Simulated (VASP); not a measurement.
Set up this calculation in VASP 6.6.1, as the native input.

* Task: single point
* Functional: PBEsol
* Potentials or basis: VASP PAW PBE potentials, release 64 (Cu, Au)
* Cutoff: 600 eV
* k mesh: 18 × 18 × 14
* Occupations: gaussian, width 0.15 eV
* Spin: no spin polarisation
* Dipole correction: no
* Further INCAR settings: ALGO = Normal; EDIFF = 1e-06; NBANDS = 18

The structure of CuAu lies in POSCAR:

```
CuAu
1.0
    2.8000000000      0.0000000000      0.0000000000
    0.0000000000      2.8000000000      0.0000000000
    0.0000000000      0.0000000000      3.6700000000
Cu Au
1 1
Direct
    0.5000000000      0.5000000000      0.5000000000
    0.0000000000     -0.0535714286      0.0000000000
```

This cell differs from its parent crystal: atom 2 (Au) moved by (-0.150, +0.000) A along y and z.

One way to write it, as run:

INCAR

```
SYSTEM = CuAu
ALGO     = Normal         ! electronic algorithm
EDIFF    = 1E-6           ! SCF threshold, eV
ENCUT    = 600            ! plane-wave cutoff, eV
GGA      = PS             ! functional
GGA_COMPAT= .FALSE.      
ISIF     = 2              ! what is computed and relaxed
ISMEAR   = 0              ! smearing method
LASPH    = .TRUE.         ! aspherical terms in the spheres
LCHARG   = .TRUE.         ! write CHGCAR
LELF     = .TRUE.         ! ELF
LREAL    = .FALSE.        ! projectors in reciprocal space
LVHAR    = .TRUE.       
LWAVE    = .FALSE.        ! write WAVECAR
NBANDS   = 18             ! bands
NELM     = 120            ! most SCF steps
PREC     = Accurate       ! precision mode
SIGMA    = 0.15           ! smearing width, eV
```

KPOINTS

```
k-points
0
G
  18 18 14
  0 0 0
```

Potentials or basis: VASP PAW PBE potentials, release 64 (Cu, Au).

Run with:

```console
$ cat potpaw_PBE.64/Cu/POTCAR potpaw_PBE.64/Au/POTCAR > POTCAR
$ mpirun -np 1 vasp_std > vasp.out
```

It gave:

| Item | Value |
| --- | --- |
| Pressure | -0.9 GPa |
| Largest force | 0.511 eV/Å |
| Band gap on the k mesh | zero (bands 11 and 12 overlap by 7.24 eV) |

Caveat: the cell differs from its parent crystal (atom 2 (Au) moved by (-0.150, +0.000) A along y and z); the PAW data sets were made with another functional, which shifts forces and pressure a little; spin-orbit coupling is left out, which moves the levels of the heavy elements.

It took 13 min on 1 thread of Oxide Virtual Turin-like Processor, on a shared host, peak memory 0.56 GiB.
